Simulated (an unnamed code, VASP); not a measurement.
CsBr, level by level in two programs

```
Cs Br
1.0
     4.32562    0.00000    0.00000
     0.00000    4.32562    0.00000
     0.00000    0.00000    4.32562
Cs Br
1 1
Direct
  0.00000 0.00000 0.00000
  0.50000 0.50000 0.50000
```

Single points on this cell with VASP 6.6.1 and the unnamed code. Each row is one pair of runs. Alike in all rows: spin: off; k mesh: 6 × 6 × 6; the unnamed code's potentials, cutoff: unnamed-code PAW, 420 eV.

```csv
level,smearing,"VASP's potentials, cutoff","gap on the k mesh at the Fermi level (eV), VASP","gap on the k mesh at the Fermi level (eV), the unnamed code","least direct gap on the mesh (eV), VASP","least direct gap on the mesh (eV), the unnamed code","pressure (GPa), VASP","pressure (GPa), the unnamed code"
LDA,"gaussian, width 0.1 eV","VASP PAW LDA potentials, release 64 (Cs_sv, Br), 500 eV",?,4.03,?,4.03,?,-2.0
PBE,"gaussian, width 0.02 eV","VASP PAW PBE potentials, release 64 (Cs_sv, Br), 500 eV",4.41,4.42,4.42,4.43,0.7,0.6
PBEsol,"fermi-dirac, width 0.02 eV","VASP PAW PBE potentials, release 64 (Cs_sv, Br), 500 eV",4.22,4.23,4.23,4.24,-0.7,-0.8
```

**Question.** Fill in what VASP gave in row 1.

**Answer.** gap on the k mesh at the Fermi level (eV): 4.03; least direct gap on the mesh (eV): 4.04; pressure (GPa): -1.9.

Neither program's run includes spin-orbit coupling.

Wall times: PBE single point in the unnamed code, 1.1 s on one thread. Between them, the runs used one thread of Intel Xeon 8259CL or Intel Xeon at 2.3 GHz. The hosts were shared, so the times are rough. The unnamed code was a development build.
